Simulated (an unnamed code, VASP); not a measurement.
## Two plane-wave programs on Sn2Te3Se

```
CELL_PARAMETERS angstrom
4.42560 0.00000 0.00000
-2.21280 3.83268 0.00000
0.00000 0.00000 10.70224
ATOMIC_POSITIONS crystal
Sn 0.33333 0.66667 0.67805
Sn 0.66667 0.33333 0.32195
Te 0.00000 0.00000 0.50000
Te 0.33333 0.66667 0.16559
Te 0.66667 0.33333 0.83441
Se 0.00000 0.00000 0.00000
```

Change from the starting cell: species swapped into the In3SbTe2 type (P-3m1, No. 164).

Alike in both runs: functional PBE; k mesh 12 × 12 × 4; occupations gaussian, width 0.1 eV; no spin polarisation.

The unnamed code relaxed the structure, and its values are those at the end. VASP's run is a single point on that final structure, the one shown.

|  | VASP | unnamed code |
| --- | --- | --- |
| version | VASP 6.6.1 | unnamed code |
| potentials or method | VASP PAW PBE potentials, release 64 (Sn_d, Te, Se) | scalar-relativistic, plane waves, PAW |
| plane-wave cutoff (eV) | 520 | 420 |
| valence electrons in the cell | 52 | 92 |

|  | VASP | unnamed code | unnamed code less VASP |
| --- | --- | --- | --- |
| gap on the k mesh at the Fermi level (eV) | none | none | - |
| pressure (GPa) | 0.0 | 0.0 | +0.03 |
| rms of the force components (eV/Å) | 0.003 | 0.001 | -0.0019 |

A gap of «none» marks a metal or a gap that the smearing closes. VASP's potentials hold 52 valence electrons a cell and the unnamed code's 92, so a difference there can come from the potentials and not from the codes.

Spin-orbit coupling is off throughout.

Cost of the runs:

- unnamed code: 263 s of wall time on 1 thread of an Intel Xeon at 2.7 GHz, started by `dft run input.yaml --threads 1 --pin off --max-ram 2560MiB --backend cpu --events-out ev --progress --plain --runs-dir out`.

Each run was timed once on a shared host, so it is rough. The unnamed code's time covers its whole relaxation, of 6 steps. The unnamed code was a development build.
